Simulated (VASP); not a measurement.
## Al24H3NO36: single point with PBE+D3(BJ)

Al24H3NO36, a slab with vacuum:

```
CELL_PARAMETERS angstrom
9.51800 0.00000 0.00000
-4.75900 8.24283 0.00000
0.00000 0.00000 21.50635
ATOMIC_POSITIONS crystal
Al 0.00000 0.00000 0.21692
Al 0.33516 0.16961 0.30509
Al 0.99982 0.00027 0.35741
Al 0.33333 0.16667 0.11625
Al 0.16667 0.33333 0.19418
Al 0.16944 0.33495 0.31717
Al 0.00000 0.50000 0.21692
Al 0.33445 0.66483 0.30509
Al 0.99973 0.49955 0.35745
Al 0.33333 0.66667 0.11625
Al 0.16667 0.83333 0.19418
Al 0.16666 0.83333 0.31777
Al 0.50000 0.00000 0.21692
Al 0.83333 0.16667 0.30593
Al 0.50045 0.00017 0.35742
Al 0.83333 0.16667 0.11625
Al 0.66667 0.33333 0.19418
Al 0.66505 0.33450 0.31717
Al 0.50000 0.50000 0.21692
Al 0.83038 0.66554 0.30509
Al 0.49999 0.50000 0.37712
Al 0.83333 0.66667 0.11625
Al 0.66667 0.83333 0.19418
Al 0.66550 0.83055 0.31717
O 0.15312 0.00000 0.15521
O 0.00000 0.15312 0.15521
O 0.34688 0.34688 0.15521
O 0.49511 0.17606 0.35948
O 0.32777 0.32240 0.35740
O 0.18096 0.00595 0.35875
O 0.01021 0.33576 0.25899
O 0.16431 0.17547 0.25837
O 0.32076 0.48769 0.25660
O 0.15312 0.50000 0.15521
O 0.00000 0.65312 0.15521
O 0.34688 0.84688 0.15521
O 0.49463 0.67223 0.35740
O 0.32499 0.81903 0.35875
O 0.18094 0.50489 0.35948
O 0.01117 0.83576 0.25872
O 0.16424 0.67542 0.25872
O 0.32459 0.98883 0.25872
O 0.65312 0.00000 0.15521
O 0.50000 0.15312 0.15521
O 0.84688 0.34688 0.15521
O 0.99653 0.17693 0.35898
O 0.82307 0.31961 0.35898
O 0.68040 0.00347 0.35898
O 0.51230 0.33307 0.25660
O 0.66423 0.17443 0.25900
O 0.82451 0.48883 0.25837
O 0.65312 0.50000 0.15521
O 0.50000 0.65312 0.15521
O 0.84688 0.84688 0.15521
O 0.99404 0.67500 0.35875
O 0.82394 0.81905 0.35948
O 0.67759 0.50536 0.35740
O 0.51117 0.83569 0.25837
O 0.66692 0.67924 0.25660
O 0.82557 0.98980 0.25900
N 0.49979 0.49992 0.46957
H 0.40331 0.50849 0.48575
H 0.60474 0.59631 0.48587
H 0.49112 0.39487 0.48581
```

```
Program             : VASP 6.6.1
Task                : single point
Functional          : PBE
Dispersion          : D3(BJ)
Potentials or basis : VASP PAW PBE potentials, release 64 (Al, O, N, H)
Cutoff              : 520 eV
k mesh              : 1 × 1 × 1
Occupations         : gaussian, width 0.03 eV
Spin                : no spin polarisation
```

* Largest force: 6.584 eV/Å
* Dispersion energy per atom: -0.155 eV

Forces on the atoms (eV/Å):
```
Al  -0.006 -0.027 -2.469
Al   0.000  0.006  0.014
Al  -0.001 -0.005  0.035
Al   0.025  0.038  6.577
Al   0.040  0.123 -0.497
Al   0.004 -0.001  0.016
Al   0.027  0.008 -2.467
Al   0.006 -0.003  0.014
Al   0.005  0.002  0.034
Al   0.020 -0.040  6.577
Al   0.000  0.000 -0.486
Al   0.000  0.000  0.016
Al  -0.020  0.019 -2.469
Al   0.000  0.000  0.014
Al  -0.004  0.004  0.035
Al   0.000  0.000  6.584
Al  -0.127 -0.026 -0.497
Al  -0.002  0.004  0.015
Al   0.000  0.000 -1.819
Al  -0.006 -0.003  0.014
Al   0.000  0.000  0.082
Al  -0.045  0.002  6.577
Al   0.086 -0.097 -0.497
Al  -0.003 -0.003  0.016
O    1.909  0.467 -1.203
O   -1.396  1.415 -1.212
O   -0.517 -1.971 -1.351
O   -0.013  0.021 -0.015
O   -0.004 -0.014 -0.019
O    0.027  0.004 -0.016
O    0.000  0.001  0.004
O   -0.002  0.005  0.001
O   -0.003  0.001  0.002
O    1.818  0.506 -1.304
O   -1.359  1.420 -1.203
O   -0.550 -1.887 -1.203
O   -0.010  0.011 -0.019
O   -0.010 -0.026 -0.016
O    0.025  0.000 -0.015
O    0.002 -0.003  0.002
O    0.002  0.002  0.002
O   -0.003  0.000  0.002
O    1.924  0.501 -1.212
O   -1.347  1.321 -1.304
O   -0.527 -1.917 -1.212
O   -0.014  0.025 -0.019
O   -0.015 -0.025 -0.019
O    0.029  0.000 -0.019
O    0.001 -0.003  0.002
O   -0.001  0.001  0.003
O   -0.003 -0.003  0.001
O    1.966  0.538 -1.351
O   -1.448  1.434 -1.351
O   -0.470 -1.827 -1.304
O   -0.017  0.022 -0.016
O   -0.012 -0.021 -0.015
O    0.014  0.003 -0.019
O    0.005 -0.001  0.001
O    0.002  0.002  0.002
O    0.000 -0.001  0.003
N    0.000  0.000  0.028
H    0.012  0.000 -0.017
H   -0.006 -0.011 -0.017
H   -0.006  0.010 -0.017
```

Levels at points of the mesh, in eV from the Fermi level:
```
           k point  band 146  band 147  band 148  band 149  band 150  band 151
(0.00, 0.00, 0.00)     -0.48     -0.16     -0.16      0.27      0.68      0.71
```

Run time: 19 min on 1 thread of Oxide Virtual Turin-like Processor, on a shared host, peak memory 1.5 GiB.

Caveat: the k points lie up to 0.76 Å⁻¹ apart; there is no dipole correction, which matters where the two faces differ.
